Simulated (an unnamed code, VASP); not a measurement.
BeAl6 in VASP and in the unnamed code

```
Be Al
1.0
     2.82494   -5.60630    0.00000
     2.82494    5.60630    0.00000
     0.00000    0.00000    3.75309
Be Al
1 6
Direct
  0.50000 0.50000 0.50000
  0.87010 0.63853 0.00000
  0.12990 0.36147 0.00000
  0.63853 0.87010 0.00000
  0.36147 0.12990 0.00000
  0.74158 0.25842 0.50000
  0.25842 0.74158 0.50000
```

Alike in both runs: functional PBE; k mesh 4 × 4 × 4; occupations gaussian, width 0.1 eV; no spin polarisation.

The unnamed code relaxed the structure, and its values are those at the end. VASP's run is a single point on that final structure, the one shown.

```csv
,VASP,unnamed code
version,VASP 6.6.1,unnamed code
potentials or method,"VASP PAW PBE potentials, release 64 (Be, Al)","scalar-relativistic, plane waves, PAW"
plane-wave cutoff (eV),520,420
valence electrons in the cell,20,20
```

VASP gave:

* gap on the k mesh at the Fermi level (eV): none
* pressure (GPa): -0.1
* rms of the force components (eV/Å): 0.008

**Question.** Estimate the unnamed code's values.

**Answer.** gap on the k mesh at the Fermi level (eV): none; pressure (GPa): -0.1; rms of the force components (eV/Å): 0.009.

A gap of «none» marks a metal or a gap that the smearing closes. The functional is the same, so the differences come from potentials, cutoffs and numerics.

The k mesh is coarse, so the values compare programs but aren't converged.

Cost of the runs:

|  | VASP | unnamed code |
| --- | --- | --- |
| wall time | not given | 40 s |
| run on | 1 core | 1 thread |
| processor | virtual AMD Turin | Intel Xeon Platinum 8581C (Emerald Rapids) |
| launch command | `mpirun -np 1 vasp_std > vasp.out` | `dft run input.yaml --threads 1 --pin off --max-ram 2560MiB --backend cpu --events-out ev --progress --plain --runs-dir out` |

Each run was timed once on a shared host, so it is rough. The unnamed code's time covers its whole relaxation, of 24 steps. The unnamed code was a development build. These times show the scale of the cost.
